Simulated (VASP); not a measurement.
# PtSe2 in VASP: further runs

The runs below take PtSe2 through single point, relaxation of the atoms, with r2SCAN, PBE+D3(BJ).

Everything below comes from runs of VASP 6.6.1. Logs are shortened: lines on timing, memory, paths and dates and some standing lists are left out, and cuts for length are marked.

### Step 1. The cell of the first run

The cell holds a slab with vacuum, 3 atoms: a = 3.707 Å, b = 3.707 Å, c = 31.122 Å, α = 90.00°, β = 90.00°, γ = 120.00°.

### Step 2. Single point, r2SCAN, collinear spin

Input file POSCAR:

```
PtSe2
1.0
    3.7068661351      0.0000000000      0.0000000000
   -1.8534330675      3.2102402414      0.0000000000
    0.0000000000      0.0000000000     31.1216233429
Se Pt
2 1
Direct
    0.6666666667      0.3333333333      0.4574342816
    0.3333333333      0.6666666667      0.5425657184
    0.0000000000      0.0000000000      0.5000000000
```

Input file INCAR.step1:

```
ALGO = Normal ; DIPOL = 0.5 0.5 0.500
EDIFF = 1E-5 ; ENCUT = 440
GGA = PE ; GGA_COMPAT = F
IDIPOL = 3 ; ISMEAR = 0
ISPIN = 2 ; LASPH = T
LCHARG = F ; LDIPOL = T
LMAXMIX = 4 ; LREAL = F
LWAVE = T ; MAGMOM = -0.5 4 1
NBANDS = 22 ; NELM = 200
NELMDL = -8 ; PREC = Accurate
SIGMA = 0.02
```

Input file INCAR.step2:

```
ALGO = Normal ; DIPOL = 0.5 0.5 0.500
EDIFF = 1E-6 ; ENCUT = 440
GGA_COMPAT = F ; IDIPOL = 3
ISIF = 2 ; ISMEAR = 0
ISPIN = 2 ; ISTART = 1
LASPH = T ; LCHARG = F
LDIPOL = T ; LMAXMIX = 4
LMIXTAU = T ; LORBIT = 11
LREAL = F ; LWAVE = F
MAGMOM = -0.5 4 1 ; METAGGA = R2SCAN
NBANDS = 22 ; NELM = 200
PREC = Accurate ; SIGMA = 0.02
```

Input file KPOINTS:

```
k-points
0
Gamma
  15 15 1
```

Potentials or basis: VASP PAW PBE potentials, release 64 (Se, Pt).

Started as:

```bash
$ cat potpaw_PBE.64/Se/POTCAR potpaw_PBE.64/Pt/POTCAR > POTCAR
$ cp INCAR.step1 INCAR
$ mpirun -np 1 vasp_std > vasp.out
$ cp INCAR.step2 INCAR
$ mpirun -np 1 vasp_std > vasp.out
```

OUTCAR:

```text
EDIFF = 1E-6
   ENCUT = 440
   ISIF = 2
   ISMEAR = 0
   ISPIN = 2
   ISTART = 1
   LASPH = T
   LORBIT = 11
   LREAL = F
   METAGGA = R2SCAN
   NELM = 200
   PREC = Accurate

 ion  position               nearest neighbor table
   1  0.667  0.333  0.457-   3 2.52   3 2.52   3 2.52
   2  0.333  0.667  0.543-   3 2.52   3 2.52   3 2.52
   3  0.000  0.000  0.500-   1 2.52   2 2.52   2 2.52   1 2.52   1 2.52   2 2.52

  LATTYP: Found a hexagonal cell.
 ALAT       =     3.7068661351
 C/A-ratio  =     8.3956696057

  Lattice vectors:

 A1 = (   3.7068661351,   0.0000000000,   0.0000000000)
 A2 = (  -1.8534330675,   3.2102402414,   0.0000000000)
 A3 = (   0.0000000000,   0.0000000000,  31.1216233429)

Analysis of symmetry for initial positions (statically):
=====================================================================
 Subroutine PRICEL returns:
 Original cell was already a primitive cell.

 Routine SETGRP: Setting up the symmetry group for a
 hexagonal supercell.

 Subroutine GETGRP returns: Found 12 space group operations
 (whereof 12 operations were pure point group operations)
 out of a pool of 24 trial point group operations.

The static configuration has the point symmetry D_3d.

Analysis of symmetry for dynamics (positions and initial velocities):
=====================================================================
 Subroutine PRICEL returns:
 Original cell was already a primitive cell.

 Routine SETGRP: Setting up the symmetry group for a
 hexagonal supercell.

 Subroutine GETGRP returns: Found 12 space group operations
 (whereof 12 operations were pure point group operations)
 out of a pool of 24 trial point group operations.

The dynamic configuration has the point symmetry D_3d.

Analysis of structural, dynamic, and magnetic symmetry:
=====================================================================
 Subroutine PRICEL returns:
 Original cell was already a primitive cell.

 Routine SETGRP: Setting up the symmetry group for a
 hexagonal supercell.

 Subroutine GETGRP returns: Found  6 space group operations
 (whereof  6 operations were pure point group operations)
 out of a pool of 24 trial point group operations.

The overall configuration has the point symmetry C_3v.

 Subroutine INISYM returns: Found  6 space group operations
 (whereof  6 operations are pure point group operations),
 and found     1 'primitive' translations

----------------------------------------------------------------------------------------

                                     Primitive cell

  volume of cell :     370.3452

  direct lattice vectors                    reciprocal lattice vectors
     3.706866135  0.000000000  0.000000000     0.269769655  0.155751583  0.000000000
    -1.853433067  3.210240241  0.000000000     0.000000000  0.311503166  0.000000000
     0.000000000  0.000000000 31.121623343     0.000000000  0.000000000  0.032132000

  length of vectors
     3.706866135  3.706866135 31.121623343     0.311503166  0.311503166  0.032132000

  position of ions in fractional coordinates (direct lattice)
     0.666666667  0.333333333  0.457434282
     0.333333333  0.666666667  0.542565718
     0.000000000  0.000000000  0.500000000

  ion indices of the primitive-cell ions
   primitive index   ion index
                 1           1
                 2           2
                 3           3

----------------------------------------------------------------------------------------

 KPOINTS: k-points

Automatic generation of k-mesh.
 Grid dimensions read from file:
 generate k-points for:   15   15    1

 Generating k-lattice:

  Cartesian coordinates                     Fractional coordinates (reciprocal lattice)
     0.017984644  0.010383439  0.000000000     0.066666667  0.000000000  0.000000000
     0.000000000  0.020766878  0.000000000     0.000000000  0.066666667  0.000000000
     0.000000000  0.000000000  0.032132000     0.000000000  0.000000000  1.000000000

  Length of vectors
     0.020766878  0.020766878  0.032132000

  Shift w.r.t. Gamma in fractional coordinates (k-lattice)
     0.000000000  0.000000000  0.000000000

 Subroutine IBZKPT returns following result:
 ===========================================

 Found     27 irreducible k-points:

 Following reciprocal coordinates:
            Coordinates               Weight
  0.000000  0.000000  0.000000      1.000000
  0.066667  0.000000  0.000000      6.000000
  0.133333  0.000000  0.000000      6.000000
  0.200000  0.000000  0.000000      6.000000
  0.266667  0.000000  0.000000      6.000000
  0.333333  0.000000  0.000000      6.000000
[... 16 lines left out ...]
  0.333333  0.200000  0.000000     12.000000
  0.400000  0.200000  0.000000      6.000000
 [... further k-points ...]
   k-points           NKPTS =     27   k-points in BZ     NKDIM =     27   number of bands    NBANDS=     22
   number of dos      NEDOS =    301   number of ions     NIONS =      3
   total plane-waves  NPLWV = 169344
   dimension x,y,z NGX =    28 NGY =   28 NGZ =  216
   dimension x,y,z NGXF=    56 NGYF=   56 NGZF=  432
   ions per type =               2   1
   NGX,Y,Z   is equivalent  to a cutoff of  12.56, 12.56, 11.54 a.u.
   NGXF,Y,Z  is equivalent  to a cutoff of  25.11, 25.11, 23.08 a.u.
 SYSTEM =  unknown system
   PREC   = accura    normal or accurate (medium, high low for compatibility)
   ISTART =      1    job   : 0-new  1-cont  2-samecut
   ICHARG =      0    charge: 1-file 2-atom 10-const
   ISPIN  =      2    spin polarized calculation?
   LNONCOLLINEAR =      F non collinear calculations
   LSORBIT =      F    spin-orbit coupling
   LASPH  =      T    aspherical Exc in radial PAW
   ENCUT  =  440.0 eV  32.34 Ry    5.69 a.u.   6.34  6.34 53.23*2*pi/ulx,y,z
   NELM   =    200;   NELMIN=  2; NELMDL=  0     # of ELM steps
   EDIFF  = 0.1E-05   stopping-criterion for ELM
   LREAL  =      F    real-space projection
[... 7 lines left out ...]
   TEBEG  =    0.0;   TEEND  =   0.0 temperature during run
   PSTRESS=    0.0 pullay stress
   NELECT =      22.0000    total number of electrons
   NUPDOWN=      -1.0000    fix difference up-down
   EMIN   =  10.00;   EMAX   =-10.00  energy-range for DOS
   EFERMI =   0.00;   METHOD = LEGACY
   ISMEAR =     0;   SIGMA  =   0.02  broadening in eV -4-tet -1-fermi 0-gaus
   EFERMI_NEDOS =   21; number of points for ismear=-14 and -15
   IALGO  =     38    algorithm
   IMIX   =      4    mixing-type and parameters
     AMIX     =   0.40;   BMIX     =  1.00
     AMIX_MAG =   1.60;   BMIX_MAG =  1.00
  volume/ion in A,a.u.               =     123.45       833.07
  Fermi-wavevector in a.u.,A,eV,Ry     =   0.638773  1.207107  5.551605  0.408031
  Thomas-Fermi vector in A             =   1.704226
   LORBIT       =     11    0 simple, 1 ext, 2 COOP (PROOUT), +10 PAW based schemes
   METAGGA = R2SCAN    functional components
   LHFCALC =     F    Hartree Fock is set to
   AEXX    =    0.0000 exact exchange contribution
   IVDW    =     0    specifies the selected vdW correction
   LEPSILON=     F    determine dielectric tensor
   LRPA    =     F    only Hartree local field effects (RPA)
 spin polarized calculation
 Gauss-broadening in eV      SIGMA  =   0.02
  energy-cutoff  :      440.00
  volume of cell :      370.35
 maximum number of plane-waves:      7805
 NGX is ok and might be reduce to    28

 dipolmoment           0.000000      0.000000      0.000000 electrons x Angstroem

 number of electron      21.9999996 magnetization       0.0000000

 dipolmoment           0.000000      0.000000     -0.000000 electrons x Angstroem

 Free energy of the ion-electron system (eV)
  ---------------------------------------------------
  ext. energy  EPLUGINS =         0.00000000
  ---------------------------------------------------
  free energy    TOTEN  =       -81.44163133 eV

  energy without entropy =      -81.44163133  energy(sigma->0) =      -81.44163133

 E-fermi :  -3.9912     XC(G=0):  -2.1591

 val. band max:       -4.1357872870   @ k =   0.0667   0.0000   0.0000
 cond. band min:      -2.5028958279   @ k =   0.2000   0.0000   0.0000
 fundamental gap:      1.6328914591
 Fermi energy:        -3.9912096246

 spin component 1

 k-point     1 :       0.0000    0.0000    0.0000
  band No.  band energies     occupation
      1     -18.6895      1.00000
      2     -16.8464      1.00000
      3      -9.4563      1.00000
      4      -9.3955      1.00000
      5      -9.3955      1.00000
      6      -7.1427      1.00000
[... 14 lines left out ...]
     21       3.2976      0.00000
     22       4.2249      0.00000
[... 552 lines left out ...]
  band No.  band energies     occupation
      1     -17.0442      1.00000
      2     -16.9559      1.00000
      3     -10.0465      1.00000
      4      -9.1462      1.00000
      5      -8.4582      1.00000
      6      -7.7721      1.00000
[... 14 lines left out ...]
     21       6.0786      0.00000
     22       6.1041      0.00000

 [... further k-points ...]

 spin component 2

 k-point     1 :       0.0000    0.0000    0.0000
  band No.  band energies     occupation
      1     -18.6895      1.00000
      2     -16.8464      1.00000
      3      -9.4563      1.00000
      4      -9.3955      1.00000
      5      -9.3955      1.00000
      6      -7.1427      1.00000
[... 14 lines left out ...]
     21       3.2976      0.00000
     22       4.2249      0.00000
[... 552 lines left out ...]
  band No.  band energies     occupation
      1     -17.0442      1.00000
      2     -16.9559      1.00000
      3     -10.0465      1.00000
      4      -9.1462      1.00000
      5      -8.4582      1.00000
      6      -7.7721      1.00000
[... 14 lines left out ...]
     21       6.0786      0.00000
     22       6.1042      0.00000

 [... further k-points ...]

------------------------ aborting loop because EDIFF is reached ----------------------------------------

 vacuum level on the upper side and lower side of the slab       (xc-potential included)         0.022         0.022

  FORCE on cell =-STRESS in cart. coord.  units (eV):
  Direction    XX          YY          ZZ          XY          YZ          ZX
  --------------------------------------------------------------------------------------
  -------------------------------------------------------------------------------------
  Total       -0.2679621     -0.2679621     -0.2719028     -0.0000000      0.0000000     -0.0000000
  in kB       -1.1592506     -1.1592506     -1.1762987     -0.0000000      0.0000000     -0.0000000
  external PRESSURE =      -1.1649333 kB  Pullay stress =       0.0000000 kB

 VOLUME and BASIS-vectors are now :
 -----------------------------------------------------------------------------
  energy-cutoff  :      440.00
  volume of cell :      370.35
      direct lattice vectors                 reciprocal lattice vectors
     3.706866135  0.000000000  0.000000000     0.269769655  0.155751583  0.000000000
    -1.853433067  3.210240241  0.000000000     0.000000000  0.311503166  0.000000000
     0.000000000  0.000000000 31.121623343     0.000000000  0.000000000  0.032132000

 POSITION                                       TOTAL-FORCE (eV/Angst)
 -----------------------------------------------------------------------------------
      1.85343      1.07008     14.23610         0.000000      0.000000      0.096940
     -0.00000      2.14016     16.88553        -0.000000     -0.000000     -0.096939
      0.00000      0.00000     15.56081        -0.000000      0.000000     -0.000001
 -----------------------------------------------------------------------------------
    total drift:                                0.000000     -0.000000     -0.000001

  FREE ENERGIE OF THE ION-ELECTRON SYSTEM (eV)
  ---------------------------------------------------
  free  energy   TOTEN  =       -81.4416313327 eV

  energy  without entropy=      -81.4416313327  energy(sigma->0) =      -81.44163133

 vacuum level on the upper side and lower side of the slab         1.837         1.837

 total charge

# of ion       s       p       d       tot
------------------------------------------
    1        1.474   2.293   0.056   3.824
    2        1.474   2.293   0.056   3.824
    3        0.668   0.697   7.970   9.335
--------------------------------------------------
tot          3.617   5.283   8.083  16.983

 magnetization (x)

# of ion       s       p       d       tot
------------------------------------------
    1       -0.000  -0.000   0.000  -0.000
    2       -0.000  -0.000   0.000  -0.000
    3       -0.000  -0.000  -0.000  -0.000
--------------------------------------------------
tot         -0.000  -0.000  -0.000  -0.000
```

It took 27 min on 1 thread of AMD EPYC 9R45 (Zen 5), shared host; peak memory 0.74 GiB.

Results:

| Property | Result |
| --- | --- |
| Free energy | -81.4416 eV |
| Largest force | 0.097 eV/Å |
| Band gap on the k mesh | 1.63 eV (least direct gap 1.80 eV) |
| Net moment | 0.00 μB per cell |
| Valence electrons inside the program's atomic spheres | Se 3.82; Pt 9.34 |

Forces on the atoms (eV/Å):
```
Se   0.000  0.000  0.097
Se   0.000  0.000 -0.097
Pt   0.000  0.000  0.000
```

Caveat: the PAW data sets were made with another functional, which shifts forces and pressure a little; spin-orbit coupling is left out, which moves the levels of the heavy elements.

### Step 3. Relaxation of the atoms, PBE+D3(BJ) (biaxial strain -0.020)

Input file INCAR:

```
PREC     = Accurate       # precision mode
ENCUT    = 520            # plane-wave cutoff, eV
EDIFF    = 1E-6           # SCF threshold, eV
ISMEAR   = 0              # smearing method
SIGMA    = 0.02           # smearing width, eV
LREAL    = False          # projectors in reciprocal space
LASPH    = True           # aspherical terms in the spheres
NELM     = 80             # most SCF steps
ALGO     = Normal         # electronic algorithm
ISIF     = 2              # what is computed and relaxed
LWAVE    = False          # write WAVECAR
LCHARG   = False          # write CHGCAR
LDIPOL   = True         
IDIPOL   = 3            
DIPOL    = 0.5 0.5 0.500
GGA      = PE             # functional
IVDW     = 12             # dispersion correction
IBRION   = 2              # ionic algorithm
NSW      = 60             # ionic steps
EDIFFG   = -0.01          # ionic threshold
```

Input file KPOINTS:

```
Automatic mesh
0
Gamma
  12 12 1
```

Input file POSCAR:

```
PtSe2
1.0
    3.6327288124      0.0000000000      0.0000000000
   -1.8163644062      3.1460354366      0.0000000000
    0.0000000000      0.0000000000     31.1216233429
Se Pt
2 1
Direct
    0.6666666667      0.3333333333      0.4574342816
    0.3333333333      0.6666666667      0.5425657184
    0.0000000000      0.0000000000      0.5000000000
```

Potentials or basis: VASP PAW PBE potentials, release 64 (Se, Pt).

Started as:

```bash
$ cat potpaw_PBE.64/Se/POTCAR potpaw_PBE.64/Pt/POTCAR > POTCAR
$ mpirun -np 1 vasp_std > vasp.out
```

Wall time 4.2 min (1 thread of Oxide Virtual Turin-like, shared host); peak memory 0.51 GiB.

It converged, with:

```
Free energy                  : -15.1558 eV
Energy gained by relaxing    : 7.5 meV/atom
Ionic steps                  : 3
Largest force after relaxing : 0.006 eV/Å
Band gap on the k mesh       : 1.26 eV (least direct gap 1.58 eV)
Dispersion energy per atom   : -0.309 eV
```

Forces in eV/Å, atoms in the order of the input:
```
Se   0.000  0.000  0.006
Se   0.000  0.000 -0.006
Pt   0.000  0.000  0.000
```

Step by step:
```csv
step,energy change (eV),largest force (eV/Å),pressure (GPa)
1,0.0000,0.5401,0.97
2,-0.0193,0.2040,0.63
3,-0.0226,0.0063,0.41
```

Final structure:
```xyz
3
Lattice="3.6327 0.0000 0.0000 -1.8164 3.1460 0.0000 0.0000 0.0000 31.1216" Properties=species:S:1:pos:R:3 pbc="T T T"
Se    1.8164    1.0487   14.1930
Se    0.0000    2.0974   16.9286
Pt    0.0000    0.0000   15.5608
```

Levels at points of the mesh, in eV from the valence-band top:
| k point | band 8 | band 9 | band 10 | band 11 | band 12 | band 13 | band 14 | band 15 |
| --- | --- | --- | --- | --- | --- | --- | --- | --- |
| (0.00, 0.00, 0.00) | -1.60 | -0.99 | -0.01 | -0.01 | 2.90 | 2.90 | 4.39 | 5.02 |
| (0.50, 0.00, 0.00) | -2.40 | -2.02 | -1.79 | -1.77 | 2.36 | 2.58 | 4.49 | 5.97 |

Caveat: the cell differs from its parent crystal (biaxial strain -0.020); spin-orbit coupling is left out, which moves the levels of the heavy elements.

### Step 4. Single point, PBE+D3(BJ)

Input file INCAR:

```
SYSTEM = PtSe2
PREC     = Accurate       ! precision mode
ENCUT    = 400            ! plane-wave cutoff, eV
EDIFF    = 1E-6           ! SCF threshold, eV
ISMEAR   = 0              ! smearing method
SIGMA    = 0.1            ! smearing width, eV
LREAL    = .False.        ! projectors in reciprocal space
LASPH    = .True.         ! aspherical terms in the spheres
NELM     = 120            ! most SCF steps
ALGO     = Normal         ! electronic algorithm
ISIF     = 2              ! what is computed and relaxed
LWAVE    = .False.        ! write WAVECAR
LCHARG   = .False.        ! write CHGCAR
LDIPOL   = .True.       
IDIPOL   = 3            
DIPOL    = 0.5 0.5 0.428
GGA      = PE             ! functional
IVDW     = 12             ! dispersion correction
NBANDS   = 56             ! bands
GGA_COMPAT= .False.      
NELMDL   = -8
```

Input file KPOINTS:

```
regular mesh
0
Gamma
  3 3 1
  0 0 0
```

Input file POSCAR:

```
PtSe2
1.0
    7.5434048859      0.0000000000      0.0000000000
   -3.7717024429      6.5327802622      0.0000000000
    0.0000000000      0.0000000000     21.6794116738
Se Pt
8 4
Direct
    0.3333333333      0.1666666667      0.3690137039
    0.3333333333      0.6666666667      0.3690137039
    0.8333333333      0.1666666667      0.3690137039
    0.8333333333      0.6666666667      0.3690137039
    0.1670436429      0.3329828168      0.4884095578
    0.1670021292      0.8340798057      0.4884142361
    0.6659180920      0.3329546515      0.4884106915
    0.6667028911      0.8332533601      0.4844728973
    0.0020219848      0.0010268190      0.4286292544
   -0.0000036927      0.5000058577      0.4289355120
    0.4989461931      0.0010077943      0.4286496807
    0.4990041789      0.4979805177      0.4286256285
```

Started as:

```bash
$ cat potpaw_PBE.64/Se/POTCAR potpaw_PBE.64/Pt/POTCAR > POTCAR
$ mpirun -np 1 vasp_std > vasp.out
```

Wall time 12 min (1 thread of Oxide Virtual Turin-like, shared host); peak memory 0.69 GiB.

It converged, with:

| Quantity | Value |
| --- | --- |
| Free energy | -60.6203 eV |
| Largest force | 0.645 eV/Å |
| Band gap on the k mesh | 1.57 eV |
| Dispersion energy per atom | -0.290 eV |

Forces on the atoms (eV/Å):
```
Se   0.000  0.000  0.012
Se  -0.060 -0.033  0.049
Se  -0.002  0.069  0.050
Se   0.061 -0.034  0.047
Se  -0.041  0.024 -0.035
Se   0.000 -0.049 -0.034
Se   0.042  0.025 -0.034
Se  -0.006  0.005  0.645
Pt  -0.152 -0.089 -0.224
Pt   0.000  0.000 -0.027
Pt   0.160 -0.090 -0.226
Pt  -0.001  0.174 -0.223
```

Levels at points of the mesh, in eV from the valence-band top:
```tsv
k point	band 42	band 43	band 44	band 45	band 46	band 47
(0.00, 0.00, 0.00)	-0.57	-0.12	-0.12	2.25	2.25	2.30
```

Caveat: spin-orbit coupling is left out, which moves the levels of the heavy elements.

### Step 5. Overview

```tsv
task	level	spin	cell	k mesh	cutoff (eV)	smearing	gap on the mesh (eV)	largest force (eV/Å)
single point	r2SCAN	collinear	a = 3.707, b = 3.707, c = 31.122 Å, angles 90.0, 90.0, 120.0°, 3 atoms, atomic positions A	15 × 15 × 1	440	gaussian 0.02 eV	1.63	0.10
relaxation of the atoms	PBE+D3(BJ)	off	atoms relaxed from a = 3.633, b = 3.633, c = 31.122 Å, angles 90.0, 90.0, 120.0°, 3 atoms, atomic positions A	12 × 12 × 1	520	gaussian 0.02 eV	1.26	0.01
single point	PBE+D3(BJ)	off	a = 7.543, b = 7.543, c = 21.679 Å, angles 90.0, 90.0, 120.0°, 12 atoms, atomic positions B	3 × 3 × 1	400	gaussian 0.1 eV	1.57	0.64
```

Alike in all rows: potentials or basis VASP PAW PBE potentials, release 64 (Se, Pt).

Caveats: spin-orbit coupling is left out, which moves the levels of the heavy elements; the PAW data sets were made with another functional, which shifts forces and pressure a little (at least some runs).

Total energies depend on the potentials used, so only differences within one code and one set of settings carry meaning.
